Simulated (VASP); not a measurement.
Wanted: the native input for a VASP 6.6.1 run.

```
Task                   : relaxation of cell and atoms
Functional             : LDA
Potentials or basis    : VASP PAW LDA potentials, release 64 (Ni, O)
Cutoff                 : 600 eV
k mesh                 : 9 × 9 × 4
Occupations            : gaussian, width 0.1 eV
Spin                   : no spin polarisation
Dipole correction      : no
Further INCAR settings : ALGO = Normal; EDIFF = 1e-07; IBRION = 2; EDIFFG = -0.05; NSW = 100; ISIF = 3
```

The structure of NiO2 lies in POSCAR:

```
NiO2
1.0
    2.7987818650      0.0000000000      0.0000000000
   -1.3993909325      2.4238161948      0.0000000000
    0.0000000000      0.0000000000      4.6182730000
Ni O
1 2
Direct
    0.0000000000      0.0000000000      0.5000000000
    0.6666666700      0.3333333300      0.7060390000
    0.3333333300      0.6666666700      0.2939610000
```

One way to write it, as run:

INCAR

```
PREC = Accurate ; ENCUT = 600
EDIFF = 1E-7 ; ISMEAR = 0
SIGMA = 0.1 ; LREAL = F
LASPH = T ; NELM = 120
ALGO = Normal ; ISIF = 3
LWAVE = F ; LCHARG = F
GGA = CA ; IBRION = 2
NSW = 100 ; EDIFFG = -0.05
GGA_COMPAT = F ; NELMIN = 4
```

KPOINTS

```
Automatic mesh
0
Gamma
  9 9 4
```

Potentials or basis: VASP PAW LDA potentials, release 64 (Ni, O).

The run is started by

```console
$ cat potpaw_LDA.64/Ni/POTCAR potpaw_LDA.64/O/POTCAR > POTCAR
$ mpirun -np 1 vasp_std > vasp.out
```

Results of the run:

The relaxed volume is 9.16 Å³/atom. The relaxed cell is a = 2.774 Å, b = 2.774 Å, c = 4.126 Å, α = 90.00°, β = 90.00°, γ = 120.00°. The space group after relaxing (to 0.1 Å) is P-3m1 (No. 164). The energy gained by relaxing is 26.7 meV/atom, the ionic steps are 15 and the pressure after relaxing is -0.4 GPa. The largest force after relaxing is 0.029 eV/Å and the band gap on the k mesh is 0.69 eV (least direct gap 1.00 eV).

Caveat: the run has no spin polarisation; the relaxation stopped at a loose force limit of 0.05 eV/Å, so its end isn't a converged minimum.

It took 2.8 min on 1 thread of Intel Xeon 8481C, with other jobs on the host, peak memory 0.17 GiB.
